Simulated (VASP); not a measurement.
# H22SO10 in VASP: a series of runs, part 2 of 2

VASP 6.6.1. The steps go on from the part before.

### 3 Single point, PBE+D3(BJ)

File INCAR:

```
SYSTEM = H22SO10
PREC     = Accurate       ! precision mode
ENCUT    = 520            ! plane-wave cutoff, eV
EDIFF    = 1E-6           ! SCF threshold, eV
ISMEAR   = -1             ! smearing method
SIGMA    = 0.05           ! smearing width, eV
LREAL    = Auto         
LASPH    = .True.         ! aspherical terms in the spheres
NELM     = 120            ! most SCF steps
ALGO     = Normal         ! electronic algorithm
ISIF     = 2              ! what is computed and relaxed
LWAVE    = .False.        ! write WAVECAR
LCHARG   = .True.         ! write CHGCAR
GGA      = PE             ! functional
IVDW     = 12             ! dispersion correction
LELF     = .True.         ! ELF
LVHAR    = .True.       
NBANDS   = 66             ! bands
GGA_COMPAT= .False.
```

File KPOINTS:

```
Automatic mesh
0
Gamma
  1 1 1
  0 0 0
```

File POSCAR:

```
H22SO10
1.0
    7.1137870000      0.0000000000      0.0000000000
    0.0000000000      7.1137870000      0.0000000000
    0.0000000000      0.0000000000      7.1137870000
O H S
10 22 1
Direct
    0.1981785510      0.6163524435      1.0241802292
    0.4687376780      0.3642223193      0.0224071932
   -0.0077033513      0.0858614406      0.3768035225
    0.7741305721      0.1827718485      0.6314498874
    0.5624570992      0.9636779960      0.2988281769
    0.1190786286      0.9131563821      0.7982105734
    0.9189057811      0.2344883253      1.0257124651
    0.7164960098      0.5665758618      0.2756759515
    0.5026577265      0.0058196851      0.8562387375
    0.2196860828      0.7849827384      0.3932926302
    0.1867922107      0.7276855492      0.9364070080
    0.2911107684      0.5329791291      0.9506891336
    0.5316999230      0.4809955654      0.0709045688
    0.3757211173      0.3591757808      0.1194862877
   -0.0388260149      0.1062865672      0.2395348638
    0.0615424668     -0.0301386589      0.4076169275
    0.6545599411      0.2118702739      0.5755162475
    0.8695930873      0.1697127001      0.5258802379
    0.5291696251      0.9725621529      0.1642163309
    0.4571826511      0.8956410981      0.3529906082
    0.0055525981      0.9791549845      0.7894388741
    0.2082997425      1.0060604851      0.7882018396
    0.9806309916      0.3590211515      1.0052873385
    0.8494491050      0.2232284998      0.9093328209
    0.7399153222      0.7097626060      0.2781921921
    0.7811451200      0.5076480361      0.1658469673
    0.5220707339      0.1211450385      0.9135780984
    0.5847658919      0.0116112557      0.7483777628
    0.1812255554      0.7536351594      0.2685067742
    0.1304368545      0.7184640192      0.4550740695
    0.2410389853      0.3098630870      0.7478717032
    0.1498779764      0.2902673358      0.4740231891
    0.3089915399      0.3687768554      0.5724517757
```

Potentials or basis: VASP PAW PBE potentials, release 64 (O, H, S).

Started as:

```sh
$ cat potpaw_PBE.64/O/POTCAR potpaw_PBE.64/H/POTCAR potpaw_PBE.64/S/POTCAR > POTCAR
$ mpirun -np 1 vasp_gam > vasp.out
```

OUTCAR:

```text
SYSTEM = H22SO10
   PREC = Accurate
   ENCUT = 520
   EDIFF = 1E-6
   ISMEAR = -1
   LREAL = Auto
   LASPH = .True.
   NELM = 120
   ISIF = 2
   GGA = PE
   IVDW = 12
 IVDW          = 12

 ion  position               nearest neighbor table
   1  0.198  0.616  0.024-  11 1.01  12 1.03
   2  0.469  0.364  0.022-  14 0.96  13 1.00
   3  0.992  0.086  0.377-  16 0.99  15 1.01
   4  0.774  0.183  0.631-  17 0.96  18 1.02
   5  0.562  0.964  0.299-  20 0.97  19 0.99
   6  0.119  0.913  0.798-  22 0.92  21 0.94
   7  0.919  0.234  0.026-  24 0.97  23 1.00
   8  0.716  0.567  0.276-  26 1.00  25 1.03
   9  0.503  0.006  0.856-  27 0.93  28 0.97
  10  0.220  0.785  0.393-  30 0.91  29 0.96
  11  0.187  0.728  0.936-   1 1.01
  12  0.291  0.533  0.951-   1 1.03
  13  0.532  0.481  0.071-   2 1.00
  14  0.376  0.359  0.119-   2 0.96
  15  0.961  0.106  0.240-   3 1.01
  16  0.062  0.970  0.408-   3 0.99
[... 14 lines left out ...]
  31  0.241  0.310  0.748-  33 1.40
  32  0.150  0.290  0.474-  33 1.44
  33  0.309  0.369  0.572-  31 1.40  32 1.44

  LATTYP: Found a simple cubic cell.
 ALAT       =     7.1137870000

  Lattice vectors:

 A1 = (   7.1137870000,   0.0000000000,   0.0000000000)
 A2 = (   0.0000000000,   7.1137870000,   0.0000000000)
 A3 = (   0.0000000000,   0.0000000000,   7.1137870000)

Analysis of symmetry for initial positions (statically):
=====================================================================
 Subroutine PRICEL returns:
 Original cell was already a primitive cell.

 Routine SETGRP: Setting up the symmetry group for a
 simple cubic supercell.

 Subroutine GETGRP returns: Found  1 space group operations
 (whereof  1 operations were pure point group operations)
 out of a pool of 48 trial point group operations.

The static configuration has the point symmetry C_1 .

Analysis of symmetry for dynamics (positions and initial velocities):
=====================================================================
[... 171 lines left out ...]
  Thomas-Fermi vector in A             =   2.157354
   LORBIT       =      0    0 simple, 1 ext, 2 COOP (PROOUT), +10 PAW based schemes
   GGA     = PE    functional components
   LHFCALC =     F    Hartree Fock is set to
   AEXX    =    0.0000 exact exchange contribution
   IVDW    =    12    specifies the selected vdW correction
   LEPSILON=     F    determine dielectric tensor
   LRPA    =     F    only Hartree local field effects (RPA)
 non-spin polarized calculation
  energy-cutoff  :      520.00
  volume of cell :      360.00
 maximum number of plane-waves:      4886
 NGX is ok and might be reduce to    54
   NGX = 27   NGY = 27   NGZ = 27

 number of electron      88.0000005 magnetization

 Free energy of the ion-electron system (eV)
  ---------------------------------------------------
  ext. energy  EPLUGINS =         0.00000000
  ---------------------------------------------------
  free energy    TOTEN  =      -155.43457738 eV

  energy without entropy =     -155.43457738  energy(sigma->0) =     -155.43457738

 E-fermi :  -1.4230     XC(G=0):  -6.6772

 val. band max:       -2.7192631155   @ k =   0.0000   0.0000   0.0000
 cond. band min:       0.9154255854   @ k =   0.0000   0.0000   0.0000
 fundamental gap:      3.6346887009
 Fermi energy:        -1.4230449104

 k-point     1 :       0.0000    0.0000    0.0000
  band No.  band energies     occupation
      1     -23.3244      2.00000
      2     -22.9614      2.00000
      3     -22.8551      2.00000
      4     -22.5921      2.00000
      5     -22.1693      2.00000
      6     -21.9398      2.00000
[... 48 lines left out ...]
     55       5.8460      0.00000
     56       5.9395      0.00000
 [bands above 56 left out]

------------------------ aborting loop because EDIFF is reached ----------------------------------------

 Edisp (eV)   -1.20486

 E8    (eV) :    -0.2638

  FORCE on cell =-STRESS in cart. coord.  units (eV):
  Direction    XX          YY          ZZ          XY          YZ          ZX
  --------------------------------------------------------------------------------------
  -------------------------------------------------------------------------------------
  Total       5.78459     1.40245    -0.32896     1.03765    -0.96923    -2.49231
  in kB      25.74428     6.24158    -1.46402     4.61807    -4.31354   -11.09199
  external pressure =       10.17 kB  Pullay stress =        0.00 kB

 VOLUME and BASIS-vectors are now :
 -----------------------------------------------------------------------------
  energy-cutoff  :      520.00
  volume of cell :      360.00
      direct lattice vectors                 reciprocal lattice vectors
     7.113787000  0.000000000  0.000000000     0.140572103  0.000000000  0.000000000
     0.000000000  7.113787000  0.000000000     0.000000000  0.140572103  0.000000000
     0.000000000  0.000000000  7.113787000     0.000000000  0.000000000  0.140572103

 POSITION                                       TOTAL-FORCE (eV/Angst)
 -----------------------------------------------------------------------------------
      1.40980      4.38460      0.17201         0.675358     -0.281798     -1.609277
      3.33450      2.59100      0.15940         0.852828      1.140927     -0.084843
      7.05899      0.61080      2.68050        -0.122602      0.889085     -1.081533
      5.50700      1.30020      4.49200         0.600670      0.045754      1.075589
      4.00120      6.85540      2.12580         0.264745      0.078659     -0.826171
      0.84710      6.49600      5.67830        -0.806356     -2.903158      0.121715
[... 25 lines left out ...]
      1.06620      2.06490      3.37210         1.231418      0.360341      0.725961
      2.19810      2.62340      4.07230        -1.488915     -0.704248      0.452752
 -----------------------------------------------------------------------------------
    total drift:                                0.005034     -0.001769     -0.006013

  FREE ENERGIE OF THE ION-ELECTRON SYSTEM (eV)
  ---------------------------------------------------
  free  energy   TOTEN  =      -156.6394357037 eV

  energy  without entropy=     -156.6394357036  energy(sigma->0) =     -156.63943570
```

stdout:

```text
POSCAR found type information on POSCAR O H S
 POSCAR found :  3 types and      33 ions
 scaLAPACK will be used
 LDA part: xc-table for (Slater+PW92), standard interpolation
 POSCAR, INCAR and KPOINTS ok, starting setup
 FFT: planning ... GRIDC
 FFT: planning ... GRID_SOFT
 FFT: planning ... GRID
 WAVECAR not read
 entering main loop
```

Wall time 59 s (1 thread of Intel Xeon Platinum 8259CL at 2.50GHz (Skylake/Cascade Lake), shared host); peak memory 0.38 GiB.

Results:

| Item | Value |
| --- | --- |
| Free energy | -156.6394 eV |
| Pressure | 1.0 GPa |
| Largest force | 4.718 eV/Å |
| Band gap on the k mesh | 3.63 eV |
| Dispersion energy per atom | -0.037 eV |

Forces on the atoms (eV/Å):
```
O    0.675 -0.282 -1.609
O    0.853  1.141 -0.085
O   -0.123  0.889 -1.082
O    0.601  0.046  1.076
O    0.265  0.079 -0.826
O   -0.806 -2.903  0.122
O    0.743  1.418  0.121
O    0.525  1.260 -0.705
O   -0.848 -2.582 -0.579
O    2.083  2.365 -1.323
H   -0.416 -0.410  0.484
H   -1.061  0.995  1.107
H    0.210 -0.760 -0.281
H   -0.746 -0.695  0.777
H    0.333 -0.348  1.053
H    0.381  0.068 -0.611
H   -0.449  0.321 -0.504
H   -0.744 -0.379  0.113
H    0.252 -0.122  0.512
H   -0.311 -0.198  0.228
H   -2.077  0.704 -0.037
H    2.941  1.999 -0.190
H    0.026 -0.714  0.382
H   -0.606 -0.370 -0.807
H   -0.512 -1.921 -0.377
H   -0.077  0.741  1.009
H    0.278  2.755  1.269
H    0.527 -0.123 -0.454
H    0.468 -0.418 -1.886
H   -2.471 -2.521  3.130
H    0.343  0.309 -1.203
H    1.231  0.360  0.726
S   -1.489 -0.704  0.453
```

Levels at points of the mesh, in eV from the valence-band top:
```tsv
k point	band 42	band 43	band 44	band 45	band 46	band 47
(0.00, 0.00, 0.00)	-0.90	-0.69	0.00	3.63	5.23	6.37
```

Caveat: the k points lie up to 0.88 Å⁻¹ apart; the atoms stand as in a frame of molecular dynamics.

### 4 Single point, PBE+D3(BJ)

File INCAR:

```
SYSTEM = H22SO10
  PREC = Accurate
  ENCUT = 520
  EDIFF = 1E-6
  ISMEAR = -1
  SIGMA = 0.05
  LREAL = Auto
  LASPH = .TRUE.
  NELM = 120
  ALGO = Normal
  ISIF = 2
  LWAVE = .FALSE.
  LCHARG = .TRUE.
  GGA = PE
  IVDW = 12
  LELF = .TRUE.
  LVHAR = .TRUE.
  NBANDS = 66
  GGA_COMPAT = .FALSE.
```

File KPOINTS:

```
regular mesh
0
G
  1 1 1
  0 0 0
```

File POSCAR:

```
H22SO10
1.0
    7.1137870000      0.0000000000      0.0000000000
    0.0000000000      7.1137870000      0.0000000000
    0.0000000000      0.0000000000      7.1137870000
O H S
10 22 1
Direct
    0.1377466039      0.5712709700      0.9904288672
    0.5328947859      0.3246793867      0.0510136162
    0.0321347828      0.0805759295      0.3767472937
    0.7421644758      0.2032953756      0.6373539157
    0.5379413244      0.9264826175      0.2499371994
    0.1925134953      0.8533148378      0.7280510367
    0.9352262023      0.2508509181      1.0362413156
    0.6711474493      0.5960538318      0.3340555459
    0.4948559747      0.0185133460      0.8656711257
    0.2563332301      0.7158634353      0.3205325096
    0.1722008264      0.6710631061      0.8882891771
    0.2453686061      0.4854938727      0.9975839873
    0.6345284164      0.3758476322      0.1198658324
    0.4586867726      0.2705591269      0.1500185485
   -0.0256684660      0.1573001834      0.2759570957
    0.0362394882     -0.0634823618      0.3569687988
    0.6102937859      0.2206700875      0.5981202417
    0.8116914380      0.1312662299      0.5260348672
    0.5655918571      0.9589969449      0.1173917633
    0.4153062216      0.8663177573      0.2471819862
    0.0859738983      0.9223919693      0.6675206891
    0.2947375287      0.9518558821      0.7532696720
    1.0123862297      0.3602722432      1.0191196335
    0.9034287926      0.2290341277      0.9081941869
    0.6434969166      0.7233418712      0.2923618601
    0.7649371565      0.5937765637      0.4277327955
    0.5412869404      0.1470665343      0.9267356473
    0.6102375570      0.0248109762      0.7986604041
    0.1834465946      0.6527043894      0.2176196729
    0.3092023981      0.6188265125      0.3993231734
    0.2170292701      0.4901889809      0.6386471791
    0.1794824613      0.2700108957      0.4890362897
    0.3273361994      0.3605815018      0.5619650968
```

Potentials or basis: VASP PAW PBE potentials, release 64 (O, H, S).

Started as:

```sh
$ cat potpaw_PBE.64/O/POTCAR potpaw_PBE.64/H/POTCAR potpaw_PBE.64/S/POTCAR > POTCAR
$ mpirun -np 1 vasp_gam > vasp.out
```

OUTCAR:

```text
SYSTEM = H22SO10
   PREC = Accurate
   ENCUT = 520
   EDIFF = 1E-6
   ISMEAR = -1
   LREAL = Auto
   LASPH = .TRUE.
   NELM = 120
   ISIF = 2
   GGA = PE
   IVDW = 12
 IVDW          = 12

 ion  position               nearest neighbor table
   1  0.138  0.571  0.990-  12 0.98  11 1.04
   2  0.533  0.325  0.051-  13 0.95  14 0.96
   3  0.032  0.081  0.377-  15 0.99  16 1.03
   4  0.742  0.203  0.637-  17 0.99  18 1.07
   5  0.538  0.926  0.250-  20 0.97  19 0.99
   6  0.193  0.853  0.728-  21 1.00  22 1.03
   7  0.935  0.251  0.036-  24 0.95  23 0.96
   8  0.671  0.596  0.334-  26 0.94  25 0.97
   9  0.495  0.019  0.866-  28 0.95  27 1.06
  10  0.256  0.716  0.321-  30 0.97  29 1.00
  11  0.172  0.671  0.888-   1 1.04
  12  0.245  0.485  0.998-   1 0.98
  13  0.635  0.376  0.120-   2 0.95
  14  0.459  0.271  0.150-   2 0.96
  15  0.974  0.157  0.276-   3 0.99
  16  0.036  0.937  0.357-   3 1.03
[... 14 lines left out ...]
  31  0.217  0.490  0.639-  33 1.33
  32  0.179  0.270  0.489-  33 1.34
  33  0.327  0.361  0.562-  31 1.33  32 1.34

  LATTYP: Found a simple cubic cell.
 ALAT       =     7.1137870000

  Lattice vectors:

 A1 = (   7.1137870000,   0.0000000000,   0.0000000000)
 A2 = (   0.0000000000,   7.1137870000,   0.0000000000)
 A3 = (   0.0000000000,   0.0000000000,   7.1137870000)

Analysis of symmetry for initial positions (statically):
=====================================================================
 Subroutine PRICEL returns:
 Original cell was already a primitive cell.

 Routine SETGRP: Setting up the symmetry group for a
 simple cubic supercell.

 Subroutine GETGRP returns: Found  1 space group operations
 (whereof  1 operations were pure point group operations)
 out of a pool of 48 trial point group operations.

The static configuration has the point symmetry C_1 .

Analysis of symmetry for dynamics (positions and initial velocities):
=====================================================================
[... 171 lines left out ...]
  Thomas-Fermi vector in A             =   2.157354
   LORBIT       =      0    0 simple, 1 ext, 2 COOP (PROOUT), +10 PAW based schemes
   GGA     = PE    functional components
   LHFCALC =     F    Hartree Fock is set to
   AEXX    =    0.0000 exact exchange contribution
   IVDW    =    12    specifies the selected vdW correction
   LEPSILON=     F    determine dielectric tensor
   LRPA    =     F    only Hartree local field effects (RPA)
 non-spin polarized calculation
  energy-cutoff  :      520.00
  volume of cell :      360.00
 maximum number of plane-waves:      4886
 NGX is ok and might be reduce to    54
   NGX = 27   NGY = 27   NGZ = 27

 number of electron      87.9999995 magnetization

 Free energy of the ion-electron system (eV)
  ---------------------------------------------------
  ext. energy  EPLUGINS =         0.00000000
  ---------------------------------------------------
  free energy    TOTEN  =      -155.78201820 eV

  energy without entropy =     -155.78201820  energy(sigma->0) =     -155.78201820

 E-fermi :  -1.8101     XC(G=0):  -6.6365

 val. band max:       -3.0184697191   @ k =   0.0000   0.0000   0.0000
 cond. band min:       1.0385062860   @ k =   0.0000   0.0000   0.0000
 fundamental gap:      4.0569760052
 Fermi energy:        -1.8101302464

 k-point     1 :       0.0000    0.0000    0.0000
  band No.  band energies     occupation
      1     -23.0524      2.00000
      2     -22.5010      2.00000
      3     -22.1353      2.00000
      4     -22.0496      2.00000
      5     -21.8925      2.00000
      6     -21.7974      2.00000
[... 48 lines left out ...]
     55       5.8864      0.00000
     56       5.9728      0.00000
 [bands above 56 left out]

------------------------ aborting loop because EDIFF is reached ----------------------------------------

 Edisp (eV)   -1.19847

 E8    (eV) :    -0.2626

  FORCE on cell =-STRESS in cart. coord.  units (eV):
  Direction    XX          YY          ZZ          XY          YZ          ZX
  --------------------------------------------------------------------------------------
  -------------------------------------------------------------------------------------
  Total       3.74894    -0.87842     2.52929     2.46828     0.35248     0.60747
  in kB      16.68462    -3.90942    11.25657    10.98508     1.56872     2.70356
  external pressure =        8.01 kB  Pullay stress =        0.00 kB

 VOLUME and BASIS-vectors are now :
 -----------------------------------------------------------------------------
  energy-cutoff  :      520.00
  volume of cell :      360.00
      direct lattice vectors                 reciprocal lattice vectors
     7.113787000  0.000000000  0.000000000     0.140572103  0.000000000  0.000000000
     0.000000000  7.113787000  0.000000000     0.000000000  0.140572103  0.000000000
     0.000000000  0.000000000  7.113787000     0.000000000  0.000000000  0.140572103

 POSITION                                       TOTAL-FORCE (eV/Angst)
 -----------------------------------------------------------------------------------
      0.97990      4.06390      7.04570         0.578007      0.600089     -0.952244
      3.79090      2.30970      0.36290        -1.294716     -0.167565     -0.943706
      0.22860      0.57320      2.68010        -0.397613     -1.560555      0.719761
      5.27960      1.44620      4.53400         1.234282     -1.416636     -1.841612
      3.82680      6.59080      1.77800         1.446754      1.179597     -0.564929
      1.36950      6.07030      5.17920        -0.365484      1.152790     -0.214340
[... 25 lines left out ...]
      1.27680      1.92080      3.47890        -0.239257     -0.518498     -0.157023
      2.32860      2.56510      3.99770         0.350233     -0.065713     -0.017559
 -----------------------------------------------------------------------------------
    total drift:                                0.004053      0.003182     -0.002282

  FREE ENERGIE OF THE ION-ELECTRON SYSTEM (eV)
  ---------------------------------------------------
  free  energy   TOTEN  =      -156.9804862855 eV

  energy  without entropy=     -156.9804862854  energy(sigma->0) =     -156.98048629
```

Run time: 61 s. Hardware: 1 thread of Intel Xeon 8481C, shared host; peak memory 0.4 GiB.

What came out:

```yaml
Free_energy: -156.9805 eV
Pressure: 0.8 GPa
Largest_force: 2.631 eV/Å
Band_gap_on_the_k_mesh: 4.06 eV
Dispersion_energy_per_atom: -0.036 eV
```

Forces in eV/Å, atoms in the order of the input:
```
O    0.578  0.600 -0.952
O   -1.295 -0.168 -0.944
O   -0.398 -1.561  0.720
O    1.234 -1.417 -1.842
O    1.447  1.180 -0.565
O   -0.365  1.153 -0.214
O   -0.075 -0.502  1.026
O   -0.560 -1.748 -0.873
O    0.364  1.530  1.596
O   -1.549  0.696 -0.933
H   -0.521 -0.617  0.973
H    0.348  0.334 -0.246
H    1.640  1.072  0.739
H   -0.546 -0.426  0.597
H    0.113 -1.139 -0.619
H    0.095  2.379 -0.432
H    0.533 -0.014 -0.026
H   -1.100  1.378  1.858
H   -0.308 -0.281  0.309
H   -0.908 -0.587  0.265
H    1.040 -0.624  0.594
H   -0.635 -0.950  0.089
H    0.447  1.282  0.182
H   -0.777 -0.696 -1.222
H   -0.081  1.103  0.058
H    0.941  0.201  0.935
H   -1.824 -0.684  0.090
H    1.365 -1.027 -1.897
H    0.561  0.271  0.248
H    0.306 -0.558  0.264
H   -0.179  0.402  0.397
H   -0.239 -0.518 -0.157
S    0.350 -0.066 -0.018
```

Levels at points of the mesh, in eV from the valence-band top:
```csv
k point,band 42,band 43,band 44,band 45,band 46,band 47
"(0.00, 0.00, 0.00)",-0.45,-0.40,0.00,4.06,5.72,6.44
```

Caveat: the k points lie up to 0.88 Å⁻¹ apart.

### 5 Summary

| cell | gap on the mesh (eV) | pressure (GPa) | largest force (eV/Å) |
| --- | --- | --- | --- |
| as given, atomic positions A | 3.90 | -0.2 | 4.14 |
| as given, atomic positions B | 3.63 | 1.0 | 4.72 |
| as given, atomic positions C | 4.06 | 0.8 | 2.63 |

Alike in all rows: task single point; level PBE+D3(BJ); potentials or basis VASP PAW PBE potentials, release 64 (O, H, S); no spin polarisation; k mesh 1 × 1 × 1; cutoff (eV) 520; smearing fermi-dirac 0.05 eV.

Caveats: all runs use coarse meshes; the atoms stand as in a frame of molecular dynamics (at least some runs).

Total energies depend on the potentials used, so only differences within one code and one set of settings carry meaning.
